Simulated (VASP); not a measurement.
# BiTe (P6_3/mmc) in VASP: further runs, part 2 of 2

VASP 6.6.1. The steps go on from the part before.

## (3) Relaxation of shape and atoms at fixed volume, PBE (43.14 Å³/atom)

This run uses another cell than the first one, of 43.14 Å³/atom.

INCAR reads:

```
SYSTEM = BiTe
PREC = Accurate
ENCUT = 600
EDIFF = 1E-6
ISMEAR = 0
SIGMA = 0.05
LREAL = .FALSE.
LASPH = .TRUE.
NELM = 100
ALGO = Normal
ISIF = 4
LWAVE = .FALSE.
LCHARG = .FALSE.
GGA = PE
IBRION = 2
NSW = 60
EDIFFG = -0.01
```

KPOINTS reads:

```
Automatic mesh
0
G
  8 8 4
  0 0 0
```

POSCAR reads:

```
BiTe
1.0
    5.5425415613      0.0000000000      0.0000000000
   -2.7712707807      4.7999817936      0.0000000000
    0.0000000000      0.0000000000      6.4856453142
Bi Te
2 2
Direct
    0.6666666667      0.3333333333      0.0626000000
    0.3333333333      0.6666666667      0.5626000000
    0.6666666667      0.3333333333      0.5626000000
    0.3333333333      0.6666666667      0.0626000000
```

Potentials or basis: VASP PAW PBE potentials, release 64 (Bi_d, Te).

Run with:

```
cat potpaw_PBE.64/Bi_d/POTCAR potpaw_PBE.64/Te/POTCAR > POTCAR
mpirun -np 1 vasp_std > vasp.out
```

OUTCAR:

```text
SYSTEM = BiTe
   PREC = Accurate
   ENCUT = 600
   EDIFF = 1E-6
   ISMEAR = 0
   LREAL = .FALSE.
   LASPH = .TRUE.
   NELM = 100
   ISIF = 4
   GGA = PE
   IBRION = 2
   NSW = 60
   EDIFFG = -0.01

 ion  position               nearest neighbor table
   1  0.667  0.333  0.063-   4 3.20   4 3.20   4 3.20   3 3.24   3 3.24
   2  0.333  0.667  0.563-   3 3.20   3 3.20   3 3.20   4 3.24   4 3.24
   3  0.667  0.333  0.563-   2 3.20   2 3.20   2 3.20   1 3.24   1 3.24
   4  0.333  0.667  0.063-   1 3.20   1 3.20   1 3.20   2 3.24   2 3.24

  LATTYP: Found a hexagonal cell.
 ALAT       =     5.5425415613
 C/A-ratio  =     1.1701572722

  Lattice vectors:

 A1 = (   5.5425415613,   0.0000000000,   0.0000000000)
 A2 = (  -2.7712707807,   4.7999817936,   0.0000000000)
 A3 = (   0.0000000000,   0.0000000000,   6.4856453142)

Analysis of symmetry for initial positions (statically):
=====================================================================
 Subroutine PRICEL returns:
 Original cell was already a primitive cell.

 Routine SETGRP: Setting up the symmetry group for a
 hexagonal supercell.

 Subroutine GETGRP returns: Found 24 space group operations
 (whereof  6 operations were pure point group operations)
 out of a pool of 24 trial point group operations.

The static configuration has the point symmetry C_3v.
 The point group associated with its full space group is D_6h.

Analysis of symmetry for dynamics (positions and initial velocities):
=====================================================================
 Subroutine PRICEL returns:
 Original cell was already a primitive cell.

 Routine SETGRP: Setting up the symmetry group for a
 hexagonal supercell.

 Subroutine GETGRP returns: Found 24 space group operations
 (whereof  6 operations were pure point group operations)
 out of a pool of 24 trial point group operations.

The dynamic configuration has the point symmetry C_3v.
 The point group associated with its full space group is D_6h.

 Subroutine INISYM returns: Found 24 space group operations
 (whereof  6 operations are pure point group operations),
 and found     1 'primitive' translations

----------------------------------------------------------------------------------------

                                     Primitive cell

  volume of cell :     172.5447

  direct lattice vectors                    reciprocal lattice vectors
     5.542541561  0.000000000  0.000000000     0.180422643  0.104167062  0.000000000
    -2.771270781  4.799981794  0.000000000     0.000000000  0.208334124  0.000000000
     0.000000000  0.000000000  6.485645314     0.000000000  0.000000000  0.154186662

[... 116 lines left out ...]
   LEPSILON=     F    determine dielectric tensor
   LRPA    =     F    only Hartree local field effects (RPA)
 conjugate gradient relaxation of ions
 non-spin polarized calculation
 Gauss-broadening in eV      SIGMA  =   0.05
  energy-cutoff  :      600.00
  volume of cell :      172.54
 maximum number of plane-waves:      5786
 NGX is ok and might be reduce to    48

--------------------------------------- Ionic step        1  -------------------------------------------

 number of electron      41.9999995 magnetization

 Free energy of the ion-electron system (eV)
  ---------------------------------------------------
  ext. energy  EPLUGINS =         0.00000000
  ---------------------------------------------------
  free energy    TOTEN  =       -13.73767733 eV

  energy without entropy =      -13.73139292  energy(sigma->0) =      -13.73453513

------------------------ aborting loop because EDIFF is reached ----------------------------------------

  FORCE on cell =-STRESS in cart. coord.  units (eV):
  Direction    XX          YY          ZZ          XY          YZ          ZX
  --------------------------------------------------------------------------------------
  -------------------------------------------------------------------------------------
  Total       -0.6344795     -0.6344795     -0.8402919      0.0000000      0.0000000     -0.0000000
  in kB       -5.8915074     -5.8915074     -7.8025939      0.0000000      0.0000000     -0.0000000
  external PRESSURE =      -6.5285362 kB  Pullay stress =       0.0000000 kB

 VOLUME and BASIS-vectors are now :
 -----------------------------------------------------------------------------
  energy-cutoff  :      600.00
  volume of cell :      172.54
      direct lattice vectors                 reciprocal lattice vectors
     5.542541561  0.000000000  0.000000000     0.180422643  0.104167062  0.000000000
    -2.771270781  4.799981794  0.000000000     0.000000000  0.208334124  0.000000000
     0.000000000  0.000000000  6.485645314     0.000000000  0.000000000  0.154186662

 POSITION                                       TOTAL-FORCE (eV/Angst)
 -----------------------------------------------------------------------------------
      2.77127      1.59999      0.40600         0.000000     -0.000000      0.000000
     -0.00000      3.19999      3.64882        -0.000000      0.000000      0.000000
      2.77127      1.59999      3.64882        -0.000000     -0.000000     -0.000000
     -0.00000      3.19999      0.40600         0.000000     -0.000000      0.000000
 -----------------------------------------------------------------------------------
    total drift:                                0.000000     -0.000000     -0.000115

  FREE ENERGIE OF THE ION-ELECTRON SYSTEM (eV)
  ---------------------------------------------------
  free  energy   TOTEN  =       -13.7376773336 eV

  energy  without entropy=      -13.7313929225  energy(sigma->0) =      -13.73453513

--------------------------------------- Ionic step        2  -------------------------------------------

 number of electron      41.9999996 magnetization

 Free energy of the ion-electron system (eV)
  ---------------------------------------------------
  ext. energy  EPLUGINS =         0.00000000
  ---------------------------------------------------
  free energy    TOTEN  =       -13.73779799 eV

  energy without entropy =      -13.73161754  energy(sigma->0) =      -13.73470777

 E-fermi :   4.4496     XC(G=0):  -8.1064

 val. band max:        4.4475722244   @ k =   0.1250   0.0000   0.2500
 cond. band min:       4.4695563161   @ k =   0.2500   0.2500   0.5000
 fundamental gap:      0.0219840917
 Fermi energy:         4.4495653380

 k-point     1 :       0.0000    0.0000    0.0000
  band No.  band energies     occupation
      1     -18.8519      2.00000
      2     -18.8519      2.00000
      3     -18.8514      2.00000
      4     -18.8514      2.00000
      5     -18.8270      2.00000
      6     -18.8239      2.00000
[... 661 lines left out ...]
     24       5.0494      0.00000
     25       6.2074      0.00000

 [... further k-points ...]

------------------------ aborting loop because EDIFF is reached ----------------------------------------

  FORCE on cell =-STRESS in cart. coord.  units (eV):
  Direction    XX          YY          ZZ          XY          YZ          ZX
  --------------------------------------------------------------------------------------
  -------------------------------------------------------------------------------------
  Total       -0.6912020     -0.6912020     -0.6424277      0.0000000      0.0000000      0.0000000
  in kB       -6.4182090     -6.4182090     -5.9653111      0.0000000      0.0000000      0.0000000
  external PRESSURE =      -6.2672430 kB  Pullay stress =       0.0000000 kB

 VOLUME and BASIS-vectors are now :
 -----------------------------------------------------------------------------
  energy-cutoff  :      600.00
  volume of cell :      172.54
      direct lattice vectors                 reciprocal lattice vectors
     5.547131322  0.000000000 -0.000000000     0.180273360  0.104080873 -0.000000000
    -2.773565661  4.803956643  0.000000000    -0.000000000  0.208161745  0.000000000
     0.000000000  0.000000000  6.474917157     0.000000000 -0.000000000  0.154442130

 POSITION                                       TOTAL-FORCE (eV/Angst)
 -----------------------------------------------------------------------------------
      2.77357      1.60132      0.40533        -0.000000      0.000000      0.000000
     -0.00000      3.20264      3.64279         0.000000     -0.000000      0.000000
      2.77357      1.60132      3.64279         0.000000      0.000000     -0.000000
     -0.00000      3.20264      0.40533        -0.000000     -0.000000     -0.000000
 -----------------------------------------------------------------------------------
    total drift:                                0.000000     -0.000000     -0.000105

  FREE ENERGIE OF THE ION-ELECTRON SYSTEM (eV)
  ---------------------------------------------------
  free  energy   TOTEN  =       -13.7377979917 eV

  energy  without entropy=      -13.7316175421  energy(sigma->0) =      -13.73470777

 reached required accuracy - stopping structural energy minimisation
```

Run time: 4.5 min. Hardware: 1 thread of Intel Xeon 8259CL, shared host; peak memory 0.44 GiB.

What came out:

- Free energy: -13.7378 eV
- Energy gained by relaxing: 0.0 meV/atom
- Ionic steps: 2
- Pressure after relaxing: -0.6 GPa
- Band gap on the k mesh: zero (bands 21 and 22 overlap by 0.99 eV)

The path:
| step | energy change (eV) | largest force (eV/Å) | pressure (GPa) | volume (Å³) |
| --- | --- | --- | --- | --- |
| 1 | 0.0000 | 0.0000 | -0.65 | 172.54 |
| 2 | -0.0001 | 0.0000 | -0.63 | 172.54 |

Final structure:
```
Bi Te
1.0
     5.54713    0.00000    0.00000
    -2.77357    4.80396    0.00000
     0.00000    0.00000    6.47492
Bi Te
2 2
Direct
  0.66667 0.33333 0.06260
  0.33333 0.66667 0.56260
  0.66667 0.33333 0.56260
  0.33333 0.66667 0.06260
```

Levels at points of the mesh, in eV from the Fermi level:
```
           k point  band 19  band 20  band 21  band 22  band 23  band 24
(0.00, 0.00, 0.00)    -2.49    -2.49    -0.38    -0.38     1.31     1.31
(0.50, 0.00, 0.00)    -2.93    -1.69     0.34     1.50     1.75     2.88
(0.00, 0.00, 0.50)    -2.40    -2.40     0.24     0.24     0.24     0.24
(0.50, 0.00, 0.50)    -1.84    -1.84    -0.44    -0.44     0.85     0.85
```

Caveat: spin-orbit coupling is left out, which moves the levels of the heavy elements.

## (4) Relaxation of shape and atoms at fixed volume, PBE (43.98 Å³/atom)

This run uses another cell than the first one, of 43.98 Å³/atom.

INCAR reads:

```
ALGO = Normal
EDIFF = 1E-6
EDIFFG = -0.01
ENCUT = 600
GGA = PE
IBRION = 2
ISIF = 4
ISMEAR = 0
LASPH = T
LCHARG = F
LREAL = F
LWAVE = F
NELM = 80
NSW = 60
PREC = Accurate
SIGMA = 0.05
```

KPOINTS reads:

```
k-points
0
Gamma
  8 8 4
```

POSCAR reads:

```
BiTe
1.0
    5.5829894405      0.0000000000      0.0000000000
   -2.7914947203      4.8350106845      0.0000000000
    0.0000000000      0.0000000000      6.5173443182
Bi Te
2 2
Direct
    0.6666666667      0.3333333333      0.0626000000
    0.3333333333      0.6666666667      0.5626000000
    0.6666666667      0.3333333333      0.5626000000
    0.3333333333      0.6666666667      0.0626000000
```

Run with:

```
cat potpaw_PBE.64/Bi_d/POTCAR potpaw_PBE.64/Te/POTCAR > POTCAR
mpirun -np 1 vasp_std > vasp.out
```

Wall time 5 min (1 thread of Intel Xeon 8259CL, shared host); peak memory 0.45 GiB.

The run converged. Its results:

```
Free energy               : -13.7188 eV
Energy gained by relaxing : 0.0 meV/atom
Ionic steps               : 2
Pressure after relaxing   : -1.2 GPa
Band gap on the k mesh    : zero (bands 21 and 22 overlap by 0.94 eV)
```

Final structure:
```
Bi Te
1.0
     5.58590    0.00000    0.00000
    -2.79295    4.83754    0.00000
     0.00000    0.00000    6.51054
Bi Te
2 2
Direct
  0.66667 0.33333 0.06260
  0.33333 0.66667 0.56260
  0.66667 0.33333 0.56260
  0.33333 0.66667 0.06260
```

Levels at points of the mesh, in eV from the Fermi level:
```
           k point  band 17  band 18  band 19  band 20  band 21  band 22  band 23  band 24  band 25
(0.00, 0.00, 0.00)    -3.87    -2.73    -2.44    -2.44    -0.34    -0.34     1.30     1.30     2.42
(0.50, 0.00, 0.00)    -3.73    -3.25    -2.86    -1.67     0.31     1.47     1.69     2.85     2.95
(0.00, 0.00, 0.50)    -3.24    -3.24    -2.34    -2.34     0.26     0.26     0.26     0.26     0.52
(0.50, 0.00, 0.50)    -2.59    -2.59    -1.81    -1.81    -0.42    -0.42     0.81     0.81     2.05
```

Caveat: spin-orbit coupling is left out, which moves the levels of the heavy elements.

## (5) Overview

```tsv
cell	gap on the mesh (eV)	pressure (GPa)
relaxed from a = 5.469, b = 5.469, c = 6.400 Å, angles 90.0, 90.0, 120.0°, 4 atoms	none	0.7
relaxed from a = 5.543, b = 5.543, c = 6.486 Å, angles 90.0, 90.0, 120.0°, 4 atoms	none	-0.6
relaxed from a = 5.583, b = 5.583, c = 6.517 Å, angles 90.0, 90.0, 120.0°, 4 atoms	none	-1.2
```

Alike in all rows: task relaxation of shape and atoms at fixed volume; level PBE; potentials or basis VASP PAW PBE potentials, release 64 (Bi_d, Te); no spin polarisation; k mesh 8 × 8 × 4; cutoff (eV) 600; smearing gaussian 0.05 eV.

Caveats: spin-orbit coupling is left out, which moves the levels of the heavy elements.

Total energies depend on the potentials used, so only differences within one code and one set of settings carry meaning.

The gap in the log of VASP goes by the Fermi energy; the results here count the filled bands.